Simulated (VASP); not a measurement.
TiN, 2 atoms in the cell. Symmetry: Fm-3m, No. 225, cubic system. Conventional cell: a = 4.235 Å, b = 4.235 Å, c = 4.235 Å, α = 90.00°, β = 90.00°, γ = 90.00°. Within 2.8 Å of Ti (site symmetry m-3m) lie 6 N at 2.12 Å. N (site symmetry m-3m) has 6 Ti at 2.12 Å within 2.8 Å. 

* Program: VASP 6.6.1
* Task: phonons
* Functional: r2SCAN
* Potentials or basis: VASP PAW PBE potentials, release 64 (Ti_sv, N)
* Cutoff: 520 eV
* k mesh: 16 × 16 × 16
* Occupations: fermi-dirac, width 0.15 eV
* Spin: no spin polarisation
* Dipole correction: no
* Further INCAR settings: ALGO = Normal; EDIFF = 1e-08; NBANDS = 16; IBRION = 6; POTIM = 0.015; NSW = 1

Potentials or basis: VASP PAW PBE potentials, release 64 (Ti_sv, N).

Launch:

```sh
$ cat potpaw_PBE.64/Ti_sv/POTCAR potpaw_PBE.64/N/POTCAR > POTCAR
$ mpirun -np 1 vasp_std > vasp.out
```

Hardware: 1 thread of Intel(R) Xeon(R) 6975P-C (Granite Rapids), on a shared host.

Q: Estimate the wall time of this run.

A: Wall time 9.7 min on 1 thread of Intel(R) Xeon(R) 6975P-C (Granite Rapids), on a shared host, peak memory 0.31 GiB. Counts: scf iterations 74, k points 145.
